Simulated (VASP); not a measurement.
# RhN (Pm-3m) in VASP: notebook, part 2 of 2

VASP 6.6.1. Earlier steps stand in the parts before.

**3. Single point, PBE+U, collinear spin, ferromagnetic start**

INCAR

```
SYSTEM = RhN
PREC = Accurate
ENCUT = 600
EDIFF = 1E-6
ISMEAR = 0
SIGMA = 0.05
LREAL = .False.
LASPH = .True.
NELM = 200
ALGO = Normal
ISIF = 2
LWAVE = .False.
LCHARG = .True.
ISPIN = 2
MAGMOM = 0.77 0.16
LORBIT = 11
LMAXMIX = 4
LDAU = .True.
LDAUTYPE = 2
LDAUL = 2 -1
LDAUU = 3 0
LDAUJ = 0 0
LDAUPRINT = 1
GGA = PE
LELF = .True.
LVHAR = .True.
NBANDS = 21
GGA_COMPAT = .False.
```

KPOINTS

```
regular mesh
0
Gamma
  7 7 7
  0 0 0
```

POSCAR

```
RhN
1.0
    2.6663967600      0.0000000000      0.0000000000
    0.0000000000      2.6663967600      0.0000000000
    0.0000000000      0.0000000000      2.6663967600
Rh N
1 1
Direct
    0.0000000000      0.0000000000      0.0000000000
    0.5000000000      0.5000000000      0.5000000000
```

Potentials or basis: VASP PAW PBE potentials, release 64 (Rh_pv, N).

On the command line:

```
$ cat potpaw_PBE.64/Rh_pv/POTCAR potpaw_PBE.64/N/POTCAR > POTCAR
$ mpirun -np 1 vasp_std > vasp.out
```

OUTCAR:

```text
SYSTEM = RhN
   PREC = Accurate
   ENCUT = 600
   EDIFF = 1E-6
   ISMEAR = 0
   LREAL = .False.
   LASPH = .True.
   NELM = 200
   ISIF = 2
   ISPIN = 2
   LORBIT = 11
   GGA = PE

 ion  position               nearest neighbor table
   1  0.000  0.000  0.000-   2 2.31   2 2.31   2 2.31   2 2.31   2 2.31   2 2.31   2 2.31   2 2.31

   2  0.500  0.500  0.500-   1 2.31   1 2.31   1 2.31   1 2.31   1 2.31   1 2.31   1 2.31   1 2.31

  LATTYP: Found a simple cubic cell.
 ALAT       =     2.6663967600

  Lattice vectors:

 A1 = (   2.6663967600,   0.0000000000,   0.0000000000)
 A2 = (   0.0000000000,   2.6663967600,   0.0000000000)
 A3 = (   0.0000000000,   0.0000000000,   2.6663967600)

Analysis of symmetry for initial positions (statically):
=====================================================================
 Subroutine PRICEL returns:
 Original cell was already a primitive cell.

 Routine SETGRP: Setting up the symmetry group for a
 simple cubic supercell.

 Subroutine GETGRP returns: Found 48 space group operations
 (whereof 48 operations were pure point group operations)
 out of a pool of 48 trial point group operations.

The static configuration has the point symmetry O_h .

Analysis of symmetry for dynamics (positions and initial velocities):
=====================================================================
 Subroutine PRICEL returns:
 Original cell was already a primitive cell.

 Routine SETGRP: Setting up the symmetry group for a
 simple cubic supercell.

 Subroutine GETGRP returns: Found 48 space group operations
 (whereof 48 operations were pure point group operations)
 out of a pool of 48 trial point group operations.

The dynamic configuration has the point symmetry O_h .

Analysis of structural, dynamic, and magnetic symmetry:
=====================================================================
 Subroutine PRICEL returns:
 Original cell was already a primitive cell.

[... 182 lines left out ...]
  ext. energy  EPLUGINS =         0.00000000
  ---------------------------------------------------
  free energy    TOTEN  =        -9.97040029 eV

  energy without entropy =       -9.96791535  energy(sigma->0) =       -9.96915782

 E-fermi :  11.4565     XC(G=0): -14.1560

 val. band max:       11.4476571073   @ k =   0.1429   0.1429   0.1429
 cond. band min:      11.4799346844   @ k =   0.4286   0.1429   0.1429
 fundamental gap:      0.0322775772
 Fermi energy:        11.4565200264

 spin component 1

 k-point     1 :       0.0000    0.0000    0.0000
  band No.  band energies     occupation
      1     -35.1410      1.00000
      2     -35.1410      1.00000
      3     -35.1410      1.00000
      4      -5.7905      1.00000
      5       5.0255      1.00000
      6       5.0255      1.00000
[... 469 lines left out ...]
     20      36.2507      0.00000
     21      44.4606      0.00000
 Fermi energy:        11.4565200264

 spin component 2

 k-point     1 :       0.0000    0.0000    0.0000
  band No.  band energies     occupation
      1     -34.4904      1.00000
      2     -34.4904      1.00000
      3     -34.4904      1.00000
      4      -5.6096      1.00000
      5       6.3634      1.00000
      6       6.3634      1.00000
[... 469 lines left out ...]
     20      36.5455      0.00000
     21      44.6397      0.00000

------------------------ aborting loop because EDIFF is reached ----------------------------------------

  FORCE on cell =-STRESS in cart. coord.  units (eV):
  Direction    XX          YY          ZZ          XY          YZ          ZX
  --------------------------------------------------------------------------------------
  -------------------------------------------------------------------------------------
  Total        1.3741767      1.3741767      1.3741767      0.0000000      0.0000000     -0.0000000
  in kB      116.1392045    116.1392045    116.1392045      0.0000000      0.0000000     -0.0000000
  external PRESSURE =     116.1392045 kB  Pullay stress =       0.0000000 kB

 VOLUME and BASIS-vectors are now :
 -----------------------------------------------------------------------------
  energy-cutoff  :      600.00
  volume of cell :       18.96
      direct lattice vectors                 reciprocal lattice vectors
     2.666396760  0.000000000  0.000000000     0.375037959  0.000000000  0.000000000
     0.000000000  2.666396760  0.000000000     0.000000000  0.375037959  0.000000000
     0.000000000  0.000000000  2.666396760     0.000000000  0.000000000  0.375037959

 POSITION                                       TOTAL-FORCE (eV/Angst)
 -----------------------------------------------------------------------------------
      0.00000      0.00000      0.00000         0.000000      0.000000      0.000000
      1.33320      1.33320      1.33320         0.000000      0.000000      0.000000
 -----------------------------------------------------------------------------------
    total drift:                                0.000000      0.000000     -0.000000

  FREE ENERGIE OF THE ION-ELECTRON SYSTEM (eV)
  ---------------------------------------------------
  free  energy   TOTEN  =        -9.9704002859 eV

  energy  without entropy=       -9.9679153475  energy(sigma->0) =       -9.96915782

 total charge

# of ion       s       p       d       tot
------------------------------------------
    1        0.303   6.270   7.239  13.811
    2        1.325   2.163   0.000   3.488
--------------------------------------------------
tot          1.628   8.433   7.239  17.300

 magnetization (x)

# of ion       s       p       d       tot
------------------------------------------
    1        0.004   0.006   0.795   0.804
    2        0.021   0.094   0.000   0.115
--------------------------------------------------
tot          0.025   0.100   0.795   0.920
```

OSZICAR:

```text
N       E                     dE             d eps       ncg     rms          rms(c)
DAV:   1     0.197229600093E+03    0.19723E+03   -0.11848E+04  1680   0.113E+03
DAV:   2    -0.561668720686E+01   -0.20285E+03   -0.19453E+03  1815   0.363E+02
DAV:   3    -0.113012949178E+02   -0.56846E+01   -0.56271E+01  1988   0.629E+01
DAV:   4    -0.113225250023E+02   -0.21230E-01   -0.21228E-01  1860   0.407E+00
DAV:   5    -0.113226266058E+02   -0.10160E-03   -0.10160E-03  1910   0.252E-01    0.187E+01
DAV:   6    -0.112613173250E+02    0.61309E-01   -0.53008E+00  1868   0.265E+01    0.143E+01
DAV:   7    -0.993137675327E+01    0.13299E+01   -0.31321E+00  1767   0.150E+01    0.707E+00
DAV:   8    -0.996147849881E+01   -0.30102E-01   -0.33366E-01  1805   0.339E+00    0.294E+00
DAV:   9    -0.996738394815E+01   -0.59054E-02   -0.10975E-02  1879   0.964E-01    0.989E-01
DAV:  10    -0.996902950529E+01   -0.16456E-02   -0.27551E-03  1894   0.382E-01    0.557E-01
DAV:  11    -0.997000241730E+01   -0.97291E-03   -0.18795E-03  1873   0.301E-01    0.251E-01
DAV:  12    -0.997037293614E+01   -0.37052E-03   -0.99632E-04  1875   0.211E-01    0.663E-02
DAV:  13    -0.997040561388E+01   -0.32678E-04   -0.72706E-05  1885   0.599E-02    0.486E-02
DAV:  14    -0.997040062059E+01    0.49933E-05   -0.15105E-05  1865   0.387E-02    0.160E-02
DAV:  15    -0.997040028589E+01    0.33470E-06   -0.26005E-06  1772   0.152E-02
   1 F= -.99704003E+01 E0= -.99691578E+01  d E =-.248494E-02  mag=     0.9348
```

It used 30 s of CPU time on 1 thread of Intel Xeon 8481C (shared host).

Results:

| Property | Result |
| --- | --- |
| Free energy | -9.9704 eV |
| Pressure | 11.6 GPa |
| Net moment | 0.93 μB per cell |
| Site moments | Rh +0.80; N +0.12 μB |
| Valence electrons inside the program's atomic spheres | Rh 13.81; N 3.49 |

Eigenvalues of the final occupation matrices:
| site | spin | trace | eigenvalues |
| --- | --- | --- | --- |
| site 1 d | 1 | 4.04 | 0.75 0.75 0.75 0.90 0.90 |
| site 1 d | 2 | 3.25 | 0.64 0.64 0.66 0.66 0.66 |

Caveat: the cell stands under pressure. The state reached can hang on the start; a lower one may exist.
